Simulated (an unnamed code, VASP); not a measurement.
# MoS2: VASP beside the unnamed code

```
CELL_PARAMETERS angstrom
3.10096 0.00000 0.00000
-1.55048 2.68551 0.00000
0.00000 0.00000 12.52238
ATOMIC_POSITIONS crystal
Mo 0.33333 0.66667 0.25000
Mo 0.66667 0.33333 0.75000
S 0.33333 0.66667 0.62660
S 0.66667 0.33333 0.12660
S 0.33333 0.66667 0.87340
S 0.66667 0.33333 0.37340
```

Alike in both runs: task relaxation of cell and atoms; functional PBEsol; k mesh 12 × 12 × 4; occupations gaussian, width 0.02 eV; no spin polarisation.

```csv
,VASP,unnamed code
version,VASP 6.6.1,unnamed code
potentials or method,"VASP PAW PBE potentials, release 64 (Mo_sv, S)","scalar-relativistic, plane waves, PAW"
plane-wave cutoff (eV),600,420
valence electrons in the cell,52,52
```

The unnamed code gave:

```
gap on the k mesh at the Fermi level, each at its own relaxed structure (eV)  : 0.98
relaxed volume (Å³/atom)                                                      : 17.90
relaxed length of the cell vector where the two differ most in proportion (Å) : 12.568
```

Problem. What did VASP give for the same quantities?

Solution. gap on the k mesh at the Fermi level, each at its own relaxed structure (eV): 1.00; relaxed volume (Å³/atom): 17.93; relaxed length of the cell vector where the two differ most in proportion (Å): 12.585.

VASP's potentials were made for PBE, not for PBEsol.

Run times:

|  | VASP | unnamed code |
| --- | --- | --- |
| wall time | not given | 39 s |
| run on | 1 core | 1 thread |
| processor | AMD EPYC 9R45 (Zen 5) | AMD EPYC 7R43 (Zen 3) |
| launch command | `mpirun -np 1 vasp_std > vasp.out` | `dft run input.yaml --threads 1 --pin off --max-ram 2560MiB --backend cpu --events-out ev --progress --plain --runs-dir out` |

Each time is that of a single run on a host shared with other jobs, which can slow it. The unnamed code's time covers its whole relaxation, of 5 steps. The unnamed code was a development build. These times show the scale of the cost.
